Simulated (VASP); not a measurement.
# SrBr (Fm-3m) in VASP: single point with r2SCAN

Aim: the single point of SrBr with r2SCAN.

Everything below comes from runs of VASP 6.6.1. Logs are shortened: lines on timing, memory, paths and dates and some standing lists are left out, and cuts for length are marked.

### 1 The cell of the first run

Symmetry: Fm-3m, No. 225, cubic system. Conventional cell: a = 6.429 Å, b = 6.429 Å, c = 6.429 Å, α = 90.00°, β = 90.00°, γ = 90.00°. Br (site symmetry m-3m) has 6 Sr at 3.21 Å within 4.2 Å. Within 4.2 Å of Sr (site symmetry m-3m) lie 6 Br at 3.21 Å.

### 2 Single point, r2SCAN

Input file POSCAR:

```
SrBr
1.0
    0.0000000000      3.2146930000      3.2146930000
    3.2146930000      0.0000000000      3.2146930000
    3.2146930000      3.2146930000      0.0000000000
Br Sr
1 1
Direct
    0.0000000000      0.0000000000      0.0000000000
    0.5000000000      0.5000000000      0.5000000000
```

Input file INCAR.step1:

```
ALGO     = Normal         # electronic algorithm
EDIFF    = 1E-5           # SCF threshold, eV
ENCUT    = 550            # plane-wave cutoff, eV
GGA      = PE             # functional
GGA_COMPAT= False        
ISMEAR   = -1             # smearing method
LASPH    = True           # aspherical terms in the spheres
LCHARG   = False          # write CHGCAR
LREAL    = False          # projectors in reciprocal space
LWAVE    = True           # write WAVECAR
NBANDS   = 16             # bands
NELM     = 120            # most SCF steps
PREC     = Accurate       # precision mode
SIGMA    = 0.1            # smearing width, eV
```

Input file INCAR.step2:

```
ALGO     = Normal         # electronic algorithm
EDIFF    = 1E-6           # SCF threshold, eV
ENCUT    = 550            # plane-wave cutoff, eV
GGA_COMPAT= False        
ISIF     = 2              # what is computed and relaxed
ISMEAR   = -1             # smearing method
ISTART   = 1            
LASPH    = True           # aspherical terms in the spheres
LCHARG   = True           # write CHGCAR
LELF     = True           # ELF
LMIXTAU  = True         
LREAL    = False          # projectors in reciprocal space
LVHAR    = True         
LWAVE    = False          # write WAVECAR
METAGGA  = R2SCAN         # meta-GGA
NBANDS   = 16             # bands
NELM     = 120            # most SCF steps
PREC     = Accurate       # precision mode
SIGMA    = 0.1            # smearing width, eV
```

Input file KPOINTS:

```
k-points
0
Gamma
  9 9 9
```

Potentials or basis: VASP PAW PBE potentials, release 64 (Br, Sr_sv).

Command:

```bash
cat potpaw_PBE.64/Br/POTCAR potpaw_PBE.64/Sr_sv/POTCAR > POTCAR
cp INCAR.step1 INCAR
mpirun -np 1 vasp_std > vasp.out
cp INCAR.step2 INCAR
mpirun -np 1 vasp_std > vasp.out
```

OUTCAR:

```text
EDIFF = 1E-6
   ENCUT = 550
   ISIF = 2
   ISMEAR = -1
   ISTART = 1
   LASPH = True
   LREAL = False
   METAGGA = R2SCAN
   NELM = 120
   PREC = Accurate

 ion  position               nearest neighbor table
   1  0.000  0.000  0.000-   2 3.21   2 3.21   2 3.21   2 3.21   2 3.21   2 3.21
   2  0.500  0.500  0.500-   1 3.21   1 3.21   1 3.21   1 3.21   1 3.21   1 3.21

  LATTYP: Found a face centered cubic cell.
 ALAT       =     6.4293860000

  Lattice vectors:

 A1 = (   0.0000000000,   3.2146930000,   3.2146930000)
 A2 = (   3.2146930000,   0.0000000000,   3.2146930000)
 A3 = (   3.2146930000,   3.2146930000,   0.0000000000)

Analysis of symmetry for initial positions (statically):
=====================================================================
 Subroutine PRICEL returns:
 Original cell was already a primitive cell.

 Routine SETGRP: Setting up the symmetry group for a
 face centered cubic supercell.

 Subroutine GETGRP returns: Found 48 space group operations
 (whereof 48 operations were pure point group operations)
 out of a pool of 48 trial point group operations.

The static configuration has the point symmetry O_h .

Analysis of symmetry for dynamics (positions and initial velocities):
=====================================================================
 Subroutine PRICEL returns:
 Original cell was already a primitive cell.

 Routine SETGRP: Setting up the symmetry group for a
 face centered cubic supercell.

 Subroutine GETGRP returns: Found 48 space group operations
 (whereof 48 operations were pure point group operations)
 out of a pool of 48 trial point group operations.

The dynamic configuration has the point symmetry O_h .

 Subroutine INISYM returns: Found 48 space group operations
 (whereof 48 operations are pure point group operations),
 and found     1 'primitive' translations

----------------------------------------------------------------------------------------

                                     Primitive cell

  volume of cell :      66.4429

  direct lattice vectors                    reciprocal lattice vectors
     0.000000000  3.214693000  3.214693000    -0.155535847  0.155535847  0.155535847
     3.214693000  0.000000000  3.214693000     0.155535847 -0.155535847  0.155535847
     3.214693000  3.214693000  0.000000000     0.155535847  0.155535847 -0.155535847

  length of vectors
     4.546262439  4.546262439  4.546262439     0.269395990  0.269395990  0.269395990

  position of ions in fractional coordinates (direct lattice)
     0.000000000  0.000000000  0.000000000
     0.500000000  0.500000000  0.500000000

  ion indices of the primitive-cell ions
   primitive index   ion index
                 1           1
                 2           2

----------------------------------------------------------------------------------------

 KPOINTS: k-points

Automatic generation of k-mesh.
 Grid dimensions read from file:
 generate k-points for:    9    9    9

 Generating k-lattice:

  Cartesian coordinates                     Fractional coordinates (reciprocal lattice)
    -0.017281761  0.017281761  0.017281761     0.111111111  0.000000000  0.000000000
     0.017281761 -0.017281761  0.017281761     0.000000000  0.111111111  0.000000000
     0.017281761  0.017281761 -0.017281761     0.000000000  0.000000000  0.111111111

  Length of vectors
     0.029932888  0.029932888  0.029932888

  Shift w.r.t. Gamma in fractional coordinates (k-lattice)
     0.000000000  0.000000000  0.000000000

 Subroutine IBZKPT returns following result:
 ===========================================

 Found     35 irreducible k-points:

 Following reciprocal coordinates:
            Coordinates               Weight
  0.000000  0.000000  0.000000      1.000000
  0.111111  0.000000  0.000000      8.000000
  0.222222  0.000000  0.000000      8.000000
  0.333333  0.000000  0.000000      8.000000
  0.444444  0.000000  0.000000      8.000000
  0.111111  0.111111  0.000000      6.000000
[... 16 lines left out ...]
 -0.333333  0.333333  0.000000     12.000000
  0.444444  0.444444  0.000000      6.000000
 [... further k-points ...]
   k-points           NKPTS =     35   k-points in BZ     NKDIM =     35   number of bands    NBANDS=     16
   number of dos      NEDOS =    301   number of ions     NIONS =      2
   total plane-waves  NPLWV =  46656
   dimension x,y,z NGX =    36 NGY =   36 NGZ =   36
   dimension x,y,z NGXF=    72 NGYF=   72 NGZF=   72
   ions per type =               1   1
   NGX,Y,Z   is equivalent  to a cutoff of  13.16, 13.16, 13.16 a.u.
   NGXF,Y,Z  is equivalent  to a cutoff of  26.33, 26.33, 26.33 a.u.
 SYSTEM =  unknown system
   PREC   = accura    normal or accurate (medium, high low for compatibility)
   ISTART =      1    job   : 0-new  1-cont  2-samecut
   ICHARG =      0    charge: 1-file 2-atom 10-const
   ISPIN  =      1    spin polarized calculation?
   LNONCOLLINEAR =      F non collinear calculations
   LSORBIT =      F    spin-orbit coupling
   LASPH  =      T    aspherical Exc in radial PAW
   ENCUT  =  550.0 eV  40.42 Ry    6.36 a.u.   8.69  8.69  8.69*2*pi/ulx,y,z
   NELM   =    120;   NELMIN=  2; NELMDL=  0     # of ELM steps
   EDIFF  = 0.1E-05   stopping-criterion for ELM
   LREAL  =      F    real-space projection
   EDIFFG = 0.1E-04   stopping-criterion for IOM
   NSW    =      0    number of steps for IOM
   IBRION =     -1    ionic relax: 0-MD 1-quasi-New 2-CG
   NFREE  =      0    steps in history (QN), initial steepest desc. (CG)
   ISIF   =      2    stress and relaxation
   ISYM   =      2    0-nonsym 1-usesym 2-fastsym
   POTIM  = 0.5000    time-step for ionic-motion
   TEBEG  =    0.0;   TEEND  =   0.0 temperature during run
   PSTRESS=    0.0 pullay stress
   NELECT =      17.0000    total number of electrons
   NUPDOWN=      -1.0000    fix difference up-down
   EMIN   =  10.00;   EMAX   =-10.00  energy-range for DOS
   EFERMI =   0.00;   METHOD = LEGACY
   ISMEAR =    -1;   SIGMA  =   0.10  broadening in eV -4-tet -1-fermi 0-gaus
   EFERMI_NEDOS =   21; number of points for ismear=-14 and -15
   IALGO  =     38    algorithm
   IMIX   =      4    mixing-type and parameters
     AMIX     =   0.40;   BMIX     =  1.00
     AMIX_MAG =   1.60;   BMIX_MAG =  1.00
  volume/ion in A,a.u.               =      33.22       224.19
  Fermi-wavevector in a.u.,A,eV,Ry     =   1.039302  1.963995 14.696306  1.080148
  Thomas-Fermi vector in A             =   2.173826
   LORBIT       =      0    0 simple, 1 ext, 2 COOP (PROOUT), +10 PAW based schemes
   METAGGA = R2SCAN    functional components
   LHFCALC =     F    Hartree Fock is set to
   AEXX    =    0.0000 exact exchange contribution
   IVDW    =     0    specifies the selected vdW correction
   LEPSILON=     F    determine dielectric tensor
   LRPA    =     F    only Hartree local field effects (RPA)
 non-spin polarized calculation
  energy-cutoff  :      550.00
  volume of cell :       66.44
 maximum number of plane-waves:      1964
   NGX = 17   NGY = 17   NGZ = 17

 number of electron      17.0000002 magnetization

 Free energy of the ion-electron system (eV)
  ---------------------------------------------------
  ext. energy  EPLUGINS =         0.00000000
  ---------------------------------------------------
  free energy    TOTEN  =       -31.38532223 eV

  energy without entropy =      -31.33695483  energy(sigma->0) =      -31.36113853

 E-fermi :   4.9092     XC(G=0):  -8.9277

 val. band max:        4.8914896166   @ k =   0.3333   0.2222   0.1111
 cond. band min:       4.9277341857   @ k =   0.3333   0.2222   0.1111
 fundamental gap:      0.0362445691
 Fermi energy:         4.9092280556

 k-point     1 :       0.0000    0.0000    0.0000
  band No.  band energies     occupation
      1     -34.0684      2.00000
      2     -15.4435      2.00000
      3     -15.4435      2.00000
      4     -15.4435      2.00000
      5     -14.1560      2.00000
      6      -1.3342      2.00000
[... 8 lines left out ...]
     15      10.1168      0.00000
     16      14.9064      0.00000

 k-point     2 :       0.1111    0.0000    0.0000
  band No.  band energies     occupation
      1     -34.0675      2.00000
      2     -15.5033      2.00000
      3     -15.4445      2.00000
      4     -15.4445      2.00000
      5     -14.0825      2.00000
      6      -1.5743      2.00000
[... 8 lines left out ...]
     15      10.5974      0.00000
     16      13.7900      0.00000

 k-point     3 :       0.2222    0.0000    0.0000
  band No.  band energies     occupation
      1     -34.0653      2.00000
      2     -15.6329      2.00000
      3     -15.4471      2.00000
      4     -15.4471      2.00000
      5     -13.9181      2.00000
      6      -2.0793      2.00000
[... 8 lines left out ...]
     15      11.3513      0.00000
     16      12.7099      0.00000

 k-point     4 :       0.3333    0.0000    0.0000
  band No.  band energies     occupation
      1     -34.0628      2.00000
      2     -15.7557      2.00000
      3     -15.4501      2.00000
      4     -15.4501      2.00000
      5     -13.7547      2.00000
      6      -2.5476      2.00000
[... 8 lines left out ...]
     15      10.5474      0.00000
     16      11.3890      0.00000
[... 324 lines left out ...]
 k-point    22 :      -0.4444    0.3333    0.0000
  band No.  band energies     occupation
      1     -34.0590      2.00000
      2     -15.6261      2.00000
      3     -15.5289      2.00000
      4     -15.4790      2.00000
      5     -13.8882      2.00000
      6      -2.2622      2.00000
[... 8 lines left out ...]
     15       9.8532      0.00000
     16      11.4924      0.00000

 k-point    23 :      -0.3333    0.3333    0.0000
  band No.  band energies     occupation
      1     -34.0593      2.00000
      2     -15.6769      2.00000
      3     -15.5303      2.00000
      4     -15.4685      2.00000
      5     -13.8123      2.00000
      6      -2.3622      2.00000
[... 8 lines left out ...]
     15      10.3600      0.00000
     16      10.5207      0.00000

 k-point    24 :       0.4444    0.4444    0.0000
  band No.  band energies     occupation
      1     -34.0590      2.00000
      2     -15.5744      2.00000
      3     -15.4906      2.00000
      4     -15.4906      2.00000
      5     -14.0133      2.00000
      6      -2.2986      2.00000
[... 8 lines left out ...]
     15       8.9107      0.00000
     16      12.3325      0.00000

 [... further k-points ...]

------------------------ aborting loop because EDIFF is reached ----------------------------------------

  FORCE on cell =-STRESS in cart. coord.  units (eV):
  Direction    XX          YY          ZZ          XY          YZ          ZX
  --------------------------------------------------------------------------------------
  -------------------------------------------------------------------------------------
  Total       -0.2991541     -0.2991541     -0.2991541      0.0000000     -0.0000000      0.0000000
  in kB       -7.2136825     -7.2136825     -7.2136825      0.0000000     -0.0000000      0.0000000
  external PRESSURE =      -7.2136825 kB  Pullay stress =       0.0000000 kB

 VOLUME and BASIS-vectors are now :
 -----------------------------------------------------------------------------
  energy-cutoff  :      550.00
  volume of cell :       66.44
      direct lattice vectors                 reciprocal lattice vectors
     0.000000000  3.214693000  3.214693000    -0.155535847  0.155535847  0.155535847
     3.214693000  0.000000000  3.214693000     0.155535847 -0.155535847  0.155535847
     3.214693000  3.214693000  0.000000000     0.155535847  0.155535847 -0.155535847

 POSITION                                       TOTAL-FORCE (eV/Angst)
 -----------------------------------------------------------------------------------
      0.00000      0.00000      0.00000         0.000000      0.000000      0.000000
      3.21469      3.21469      3.21469        -0.000000      0.000000     -0.000000
 -----------------------------------------------------------------------------------
    total drift:                                0.000000      0.000000      0.000000

  FREE ENERGIE OF THE ION-ELECTRON SYSTEM (eV)
  ---------------------------------------------------
  free  energy   TOTEN  =       -31.3853222256 eV

  energy  without entropy=      -31.3369548342  energy(sigma->0) =      -31.36113853
```

Wall time 2.2 min (1 thread of Intel Xeon 8481C, shared host); peak memory 0.24 GiB.

What came out:

```yaml
Free_energy: -31.3853 eV
Pressure: -0.7 GPa
Band_gap_on_the_k_mesh: zero (an odd number of electrons rules out a gap without spin polarisation)
```

Levels at points of the mesh, in eV from the Fermi level:
```
           k point  band 6  band 7  band 8  band 9  band 10  band 11  band 12  band 13
(0.00, 0.00, 0.00)   -6.24   -6.24   -6.24   -1.65     0.62     0.62     0.62     1.46
```

Caveat: the PAW data sets were made with another functional, which shifts forces and pressure a little; an odd number of electrons without spin polarisation forces a metal; a magnetic or distorted state may lie lower.

The gap in the log of VASP goes by the Fermi energy; the results here count the filled bands.